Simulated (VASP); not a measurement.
# BeCd2S3 (Cmc2_1) in VASP: settings compared

Aim: see how the results for BeCd2S3 move with the level of theory and the settings. Levels: PBE, r2SCAN. Tasks: single point.

All numbers are computed with VASP 6.6.1; they aren't measurements. Logs are shortened: lines on timing, memory, paths and dates and some standing lists are left out, and cuts for length are marked.

### Step 1. The cell of the first run

It takes space group Cmc2_1 (No. 36, orthorhombic). The conventional cell has a = 11.813 Å, b = 6.832 Å, c = 6.353 Å, α = 90.00°, β = 90.00°, γ = 90.00°. Within 2.8 Å of Be (site symmetry m) lie 4 S at 2.12 to 2.17 Å. Cd (site symmetry 1) has 4 S at 2.56 Å within 3.4 Å. S (site symmetry 1) has 1 Be at 2.12 Å and 3 Cd at 2.56 Å within 2.8 Å. Within 2.8 Å of S (site symmetry m) lie 2 Be at 2.13 to 2.17 Å and 2 Cd at 2.56 Å.

### Step 2. Single point, PBE

INCAR reads:

```
  ALGO = Normal
  EDIFF = 1E-6
  ENCUT = 520
  GGA = PE
  ISIF = 2
  ISMEAR = 0
  LASPH = True
  LCHARG = False
  LREAL = False
  LWAVE = False
  NBANDS = 56
  NELM = 60
  PREC = Accurate
  SIGMA = 0.02
```

KPOINTS reads:

```
k-points
0
Gamma
  6 6 4
```

POSCAR reads:

```
BeCd2S3
1.0
    5.9063116714     -3.4162184943      0.0000000000
    5.9063116714      3.4162184943      0.0000000000
    0.0000000000      0.0000000000      6.3526059032
Be Cd S
2 4 6
Direct
    0.8471801326      0.1528198674      0.4984747244
    0.1528198674      0.8471801326      0.9984747244
    0.4853860088      0.8326079843      0.4955100141
    0.5146139912      0.1673920157      0.9955100141
    0.1673920157      0.5146139912      0.4955100141
    0.8326079843      0.4853860088      0.9955100141
    0.8354737932      0.4563395931      0.5935601209
    0.5436604069      0.1645262068      0.5935601209
    0.1218934389      0.8781065611      0.6578850055
    0.4563395931      0.8354737932      0.0935601209
    0.1645262068      0.5436604069      0.0935601209
    0.8781065611      0.1218934389      0.1578850055
```

Potentials or basis: VASP PAW PBE potentials, release 64 (Be, Cd, S).

Launch:

```console
> cat potpaw_PBE.64/Be/POTCAR potpaw_PBE.64/Cd/POTCAR potpaw_PBE.64/S/POTCAR > POTCAR
> mpirun -np 1 vasp_std > vasp.out
```

OUTCAR:

```text
EDIFF = 1E-6
   ENCUT = 520
   GGA = PE
   ISIF = 2
   ISMEAR = 0
   LASPH = True
   LREAL = False
   NELM = 60
   PREC = Accurate

 ion  position               nearest neighbor table
   1  0.847  0.153  0.498-   7 2.12   8 2.12   9 2.13  12 2.17
   2  0.153  0.847  0.998-  10 2.12  11 2.12  12 2.13   9 2.17
   3  0.485  0.833  0.496-   9 2.56  10 2.56   7 2.56   8 2.56   5 3.76
   4  0.515  0.167  0.996-  12 2.56   8 2.56  11 2.56  10 2.56   6 3.76
   5  0.167  0.515  0.496-   9 2.56  11 2.56   8 2.56   7 2.56   3 3.76
   6  0.833  0.485  0.996-  12 2.56   7 2.56  10 2.56  11 2.56   4 3.76
   7  0.835  0.456  0.594-   1 2.12   6 2.56   3 2.56   5 2.56
   8  0.544  0.165  0.594-   1 2.12   4 2.56   5 2.56   3 2.56
   9  0.122  0.878  0.658-   1 2.13   2 2.17   3 2.56   5 2.56
  10  0.456  0.835  0.094-   2 2.12   3 2.56   6 2.56   4 2.56
  11  0.165  0.544  0.094-   2 2.12   5 2.56   4 2.56   6 2.56
  12  0.878  0.122  0.158-   2 2.13   1 2.17   4 2.56   6 2.56

  LATTYP: Found a base centered orthorhombic cell.
 ALAT       =     6.8324369886
 B/A-ratio  =     1.7289033712
 C/A-ratio  =     0.9297716047

  Lattice vectors:

 A1 = (  -5.9063116714,  -3.4162184943,   0.0000000000)
 A2 = (   5.9063116714,  -3.4162184943,   0.0000000000)
 A3 = (   0.0000000000,   0.0000000000,   6.3526059032)

Analysis of symmetry for initial positions (statically):
=====================================================================
 Subroutine PRICEL returns:
 Original cell was already a primitive cell.

 Routine SETGRP: Setting up the symmetry group for a
 base centered orthorhombic supercell.

 Subroutine GETGRP returns: Found  4 space group operations
 (whereof  2 operations were pure point group operations)
 out of a pool of  8 trial point group operations.

The static configuration has the point symmetry C_1h.
 The point group associated with its full space group is C_2v.

Analysis of symmetry for dynamics (positions and initial velocities):
=====================================================================
 Subroutine PRICEL returns:
 Original cell was already a primitive cell.

 Routine SETGRP: Setting up the symmetry group for a
 base centered orthorhombic supercell.

 Subroutine GETGRP returns: Found  4 space group operations
 (whereof  2 operations were pure point group operations)
 out of a pool of  8 trial point group operations.

The dynamic configuration has the point symmetry C_1h.
 The point group associated with its full space group is C_2v.

 Subroutine INISYM returns: Found  4 space group operations
 (whereof  2 operations are pure point group operations),
 and found     1 'primitive' translations

----------------------------------------------------------------------------------------

                                     Primitive cell

  volume of cell :     256.3562

  direct lattice vectors                    reciprocal lattice vectors
     5.906311671 -3.416218494  0.000000000     0.084655201 -0.146360662  0.000000000
     5.906311671  3.416218494  0.000000000     0.084655201  0.146360662  0.000000000
     0.000000000  0.000000000  6.352605903     0.000000000  0.000000000  0.157415715

  length of vectors
     6.823127315  6.823127315  6.352605903     0.169079704  0.169079704  0.157415715

  position of ions in fractional coordinates (direct lattice)
     0.847180133  0.152819867  0.498474724
     0.152819867  0.847180133  0.998474724
     0.485386009  0.832607984  0.495510014
     0.514613991  0.167392016  0.995510014
     0.167392016  0.514613991  0.495510014
     0.832607984  0.485386009  0.995510014
     0.835473793  0.456339593  0.593560121
     0.543660407  0.164526207  0.593560121
     0.121893439  0.878106561  0.657885005
     0.456339593  0.835473793  0.093560121
     0.164526207  0.543660407  0.093560121
     0.878106561  0.121893439  0.157885005

  ion indices of the primitive-cell ions
   primitive index   ion index
                 1           1
                 2           2
                 3           3
                 4           4
                 5           5
                 6           6
                 7           7
                 8           8
                 9           9
                10          10
                11          11
                12          12

----------------------------------------------------------------------------------------

 KPOINTS: k-points

Automatic generation of k-mesh.
 Grid dimensions read from file:
 generate k-points for:    6    6    4

 Generating k-lattice:

  Cartesian coordinates                     Fractional coordinates (reciprocal lattice)
     0.014109200 -0.024393444  0.000000000     0.166666667  0.000000000  0.000000000
     0.014109200  0.024393444  0.000000000     0.000000000  0.166666667  0.000000000
     0.000000000  0.000000000  0.039353929     0.000000000  0.000000000  0.250000000

  Length of vectors
     0.028179951  0.028179951  0.039353929

  Shift w.r.t. Gamma in fractional coordinates (k-lattice)
     0.000000000  0.000000000  0.000000000

 Subroutine IBZKPT returns following result:
 ===========================================

 Found     39 irreducible k-points:

 Following reciprocal coordinates:
            Coordinates               Weight
  0.000000  0.000000  0.000000      1.000000
  0.166667 -0.000000  0.000000      4.000000
  0.333333 -0.000000  0.000000      4.000000
  0.500000 -0.000000  0.000000      2.000000
  0.166667  0.166667  0.000000      2.000000
  0.333333  0.166667  0.000000      4.000000
[... 16 lines left out ...]
  0.333333  0.333333  0.250000      4.000000
  0.500000  0.333333  0.250000      8.000000
 [... further k-points ...]
   k-points           NKPTS =     39   k-points in BZ     NKDIM =     39   number of bands    NBANDS=     56
   number of dos      NEDOS =    301   number of ions     NIONS =     12
   total plane-waves  NPLWV = 139968
   dimension x,y,z NGX =    54 NGY =   54 NGZ =   48
   dimension x,y,z NGXF=   108 NGYF=  108 NGZF=   96
   ions per type =               2   4   6
   NGX,Y,Z   is equivalent  to a cutoff of  13.16, 13.16, 12.56 a.u.
   NGXF,Y,Z  is equivalent  to a cutoff of  26.31, 26.31, 25.12 a.u.
 SYSTEM =  unknown system
   PREC   = accura    normal or accurate (medium, high low for compatibility)
   ISTART =      0    job   : 0-new  1-cont  2-samecut
   ICHARG =      2    charge: 1-file 2-atom 10-const
   ISPIN  =      1    spin polarized calculation?
   LNONCOLLINEAR =      F non collinear calculations
   LSORBIT =      F    spin-orbit coupling
   LASPH  =      T    aspherical Exc in radial PAW
   ENCUT  =  520.0 eV  38.22 Ry    6.18 a.u.  12.69 12.69 11.81*2*pi/ulx,y,z
   NELM   =     60;   NELMIN=  2; NELMDL= -5     # of ELM steps
   EDIFF  = 0.1E-05   stopping-criterion for ELM
   LREAL  =      F    real-space projection
   EDIFFG = 0.1E-04   stopping-criterion for IOM
   NSW    =      0    number of steps for IOM
   IBRION =     -1    ionic relax: 0-MD 1-quasi-New 2-CG
   NFREE  =      0    steps in history (QN), initial steepest desc. (CG)
   ISIF   =      2    stress and relaxation
   ISYM   =      2    0-nonsym 1-usesym 2-fastsym
   POTIM  = 0.5000    time-step for ionic-motion
   TEBEG  =    0.0;   TEEND  =   0.0 temperature during run
   PSTRESS=    0.0 pullay stress
   NELECT =      88.0000    total number of electrons
   NUPDOWN=      -1.0000    fix difference up-down
   EMIN   =  10.00;   EMAX   =-10.00  energy-range for DOS
   EFERMI =   0.00;   METHOD = LEGACY
   ISMEAR =     0;   SIGMA  =   0.02  broadening in eV -4-tet -1-fermi 0-gaus
   EFERMI_NEDOS =   21; number of points for ismear=-14 and -15
   IALGO  =     38    algorithm
   IMIX   =      4    mixing-type and parameters
     AMIX     =   0.40;   BMIX     =  1.00
     AMIX_MAG =   1.60;   BMIX_MAG =  1.00
  volume/ion in A,a.u.               =      21.36       144.16
  Fermi-wavevector in a.u.,A,eV,Ry     =   1.146272  2.166140 17.877238  1.313940
  Thomas-Fermi vector in A             =   2.282957
   LORBIT       =      0    0 simple, 1 ext, 2 COOP (PROOUT), +10 PAW based schemes
   GGA     = PE    functional components
   LHFCALC =     F    Hartree Fock is set to
   AEXX    =    0.0000 exact exchange contribution
   IVDW    =     0    specifies the selected vdW correction
   LEPSILON=     F    determine dielectric tensor
   LRPA    =     F    only Hartree local field effects (RPA)
 non-spin polarized calculation
 Gauss-broadening in eV      SIGMA  =   0.02
  energy-cutoff  :      520.00
  volume of cell :      256.36
 maximum number of plane-waves:      6924
 NGX is ok and might be reduce to    54

 number of electron      87.9999995 magnetization

 Free energy of the ion-electron system (eV)
  ---------------------------------------------------
  ext. energy  EPLUGINS =         0.00000000
  ---------------------------------------------------
  free energy    TOTEN  =       -44.27870606 eV

  energy without entropy =      -44.27870606  energy(sigma->0) =      -44.27870606

 E-fermi :   1.9755     XC(G=0):  -9.3253

 val. band max:        1.8502693041   @ k =   0.0000   0.0000   0.0000
 cond. band min:       3.8293681678   @ k =   0.0000   0.0000   0.0000
 fundamental gap:      1.9790988637
 Fermi energy:         1.9755311321

 k-point     1 :       0.0000    0.0000    0.0000
  band No.  band energies     occupation
      1     -10.7431      2.00000
      2     -10.0224      2.00000
      3      -9.7523      2.00000
      4      -9.7501      2.00000
      5      -9.7420      2.00000
      6      -9.7395      2.00000
[... 48 lines left out ...]
     55       8.7655      0.00000
     56       9.1290      0.00000

 k-point     2 :       0.1667   -0.0000    0.0000
  band No.  band energies     occupation
      1     -10.7006      2.00000
      2     -10.0404      2.00000
      3      -9.8025      2.00000
      4      -9.7934      2.00000
      5      -9.7192      2.00000
      6      -9.6977      2.00000
[... 48 lines left out ...]
     55       8.7806      0.00000
     56       9.1362      0.00000

 k-point     3 :       0.3333   -0.0000    0.0000
  band No.  band energies     occupation
      1     -10.5922      2.00000
      2     -10.1253      2.00000
      3      -9.8417      2.00000
      4      -9.8017      2.00000
      5      -9.7099      2.00000
      6      -9.6918      2.00000
[... 1172 lines left out ...]
 k-point    23 :       0.3333    0.3333    0.2500
  band No.  band energies     occupation
      1     -10.5170      2.00000
      2     -10.0860      2.00000
      3      -9.9145      2.00000
      4      -9.8010      2.00000
      5      -9.7269      2.00000
      6      -9.7011      2.00000
[... 48 lines left out ...]
     55       8.4284      0.00000
     56       8.4566      0.00000

 k-point    24 :       0.5000    0.3333    0.2500
  band No.  band energies     occupation
      1     -10.4569      2.00000
      2     -10.0926      2.00000
      3      -9.9448      2.00000
      4      -9.8079      2.00000
      5      -9.7409      2.00000
      6      -9.7080      2.00000
[... 48 lines left out ...]
     55       8.1896      0.00000
     56       8.3766      0.00000

 [... further k-points ...]

------------------------ aborting loop because EDIFF is reached ----------------------------------------

  FORCE on cell =-STRESS in cart. coord.  units (eV):
  Direction    XX          YY          ZZ          XY          YZ          ZX
  --------------------------------------------------------------------------------------
  -------------------------------------------------------------------------------------
  Total        0.4012568      0.4012672      0.4462652      0.0000000      0.0000000      0.0000000
  in kB        2.5077780      2.5078427      2.7890715      0.0000000      0.0000000      0.0000000
  external PRESSURE =       2.6015641 kB  Pullay stress =       0.0000000 kB

 VOLUME and BASIS-vectors are now :
 -----------------------------------------------------------------------------
  energy-cutoff  :      520.00
  volume of cell :      256.36
      direct lattice vectors                 reciprocal lattice vectors
     5.906311671 -3.416218494  0.000000000     0.084655201 -0.146360662  0.000000000
     5.906311671  3.416218494  0.000000000     0.084655201  0.146360662  0.000000000
     0.000000000  0.000000000  6.352605903     0.000000000  0.000000000  0.157415715

 POSITION                                       TOTAL-FORCE (eV/Angst)
 -----------------------------------------------------------------------------------
      5.90631     -2.37209      3.16661        -0.000000     -0.000637     -0.009120
      5.90631      2.37209      6.34292        -0.000000      0.000637     -0.009120
      7.78448      1.18619      3.14778        -0.002830      0.001083      0.000382
      4.02814     -1.18619      6.32408         0.002830     -0.001083      0.000382
      4.02814      1.18619      3.14778         0.002830      0.001083      0.000382
      7.78448     -1.18619      6.32408        -0.002830     -0.001083      0.000382
      7.62985     -1.29521      3.77065        -0.026913     -0.016678     -0.011407
      4.18277     -1.29521      3.77065         0.026913     -0.016678     -0.011407
      5.90631      2.58339      4.17928        -0.000000      0.025992      0.031170
      7.62985      1.29521      0.59435        -0.026913      0.016678     -0.011407
      4.18277      1.29521      0.59435         0.026913      0.016678     -0.011407
      5.90631     -2.58339      1.00298        -0.000000     -0.025992      0.031170
 -----------------------------------------------------------------------------------
    total drift:                                0.000000     -0.000000     -0.000478

  FREE ENERGIE OF THE ION-ELECTRON SYSTEM (eV)
  ---------------------------------------------------
  free  energy   TOTEN  =       -44.2787060619 eV

  energy  without entropy=      -44.2787060619  energy(sigma->0) =      -44.27870606
```

It took 17 min on 1 thread of Intel Xeon 8481C, shared host; peak memory 0.64 GiB.

What came out:

```yaml
Free_energy: -44.2787 eV
Pressure: 0.3 GPa
Largest_force: 0.041 eV/Å
Band_gap_on_the_k_mesh: 1.98 eV
```

Forces in eV/Å, atoms in the order of the input:
```
Be   0.000 -0.001 -0.009
Be   0.000  0.001 -0.009
Cd  -0.003  0.001  0.000
Cd   0.003 -0.001  0.000
Cd   0.003  0.001  0.000
Cd  -0.003 -0.001  0.000
S   -0.027 -0.017 -0.011
S    0.027 -0.017 -0.011
S    0.000  0.026  0.031
S   -0.027  0.017 -0.011
S    0.027  0.017 -0.011
S    0.000 -0.026  0.031
```

A k mesh can miss the band edges.

### Step 3. Single point, r2SCAN

POSCAR is that of step 2.

INCAR.step1 reads:

```
SYSTEM = BeCd2S3
PREC = Accurate
ENCUT = 520
ISMEAR = 0
SIGMA = 0.02
LREAL = .False.
LASPH = .True.
NELM = 100
NBANDS = 56
GGA = PE
ALGO = Normal
EDIFF = 1E-4
LWAVE = .True.
LCHARG = .False.
```

INCAR.step2 reads:

```
SYSTEM = BeCd2S3
PREC = Accurate
ENCUT = 520
EDIFF = 1E-6
ISMEAR = 0
SIGMA = 0.02
LREAL = .False.
LASPH = .True.
NELM = 100
ALGO = Normal
ISIF = 2
LWAVE = .False.
LCHARG = .False.
METAGGA = R2SCAN
LMIXTAU = .True.
NBANDS = 56
ISTART = 1
```

KPOINTS reads:

```
Automatic mesh
0
Gamma
  6 6 4
  0 0 0
```

Potentials or basis: VASP PAW PBE potentials, release 64 (Be, Cd, S).

Launch:

```console
> cat potpaw_PBE.64/Be/POTCAR potpaw_PBE.64/Cd/POTCAR potpaw_PBE.64/S/POTCAR > POTCAR
> cp INCAR.step1 INCAR
> mpirun -np 1 vasp_std > vasp.out
> cp INCAR.step2 INCAR
> mpirun -np 1 vasp_std > vasp.out
```

Wall time 26 min (1 thread of Oxide Virtual Turin-like, shared host); peak memory 0.65 GiB.

The run converged. Its results:

- Free energy: -148.0487 eV
- Pressure: -0.9 GPa
- Largest force: 0.084 eV/Å
- Band gap on the k mesh: 2.45 eV

Forces on the atoms (eV/Å):
```
Be   0.000 -0.003 -0.012
Be   0.000  0.003 -0.012
Cd  -0.004  0.004  0.008
Cd   0.004 -0.004  0.008
Cd   0.004  0.004  0.008
Cd  -0.004 -0.004  0.008
S    0.069  0.044  0.017
S   -0.069  0.044  0.017
S    0.000 -0.066 -0.039
S    0.069 -0.044  0.017
S   -0.069 -0.044  0.017
S    0.000  0.066 -0.039
```

Levels at points of the mesh, in eV from the valence-band top:
| k point | band 42 | band 43 | band 44 | band 45 | band 46 | band 47 |
| --- | --- | --- | --- | --- | --- | --- |
| (0.00, 0.00, 0.00) | -0.10 | -0.03 | 0.00 | 2.45 | 3.38 | 4.78 |
| (0.50, 0.00, 0.00) | -0.71 | -0.71 | -0.45 | 3.85 | 3.95 | 4.52 |
| (0.50, 0.50, 0.00) | -0.71 | -0.60 | -0.38 | 3.64 | 4.04 | 4.44 |
| (0.00, 0.00, 0.50) | -0.41 | -0.29 | -0.29 | 3.67 | 3.67 | 5.25 |
| (0.50, 0.00, 0.50) | -0.92 | -0.82 | -0.82 | 4.00 | 4.00 | 4.84 |
| (0.50, 0.50, 0.50) | -0.98 | -0.64 | -0.64 | 4.17 | 4.17 | 4.78 |

Caveat: the PAW data sets were made with another functional, which shifts forces and pressure a little.
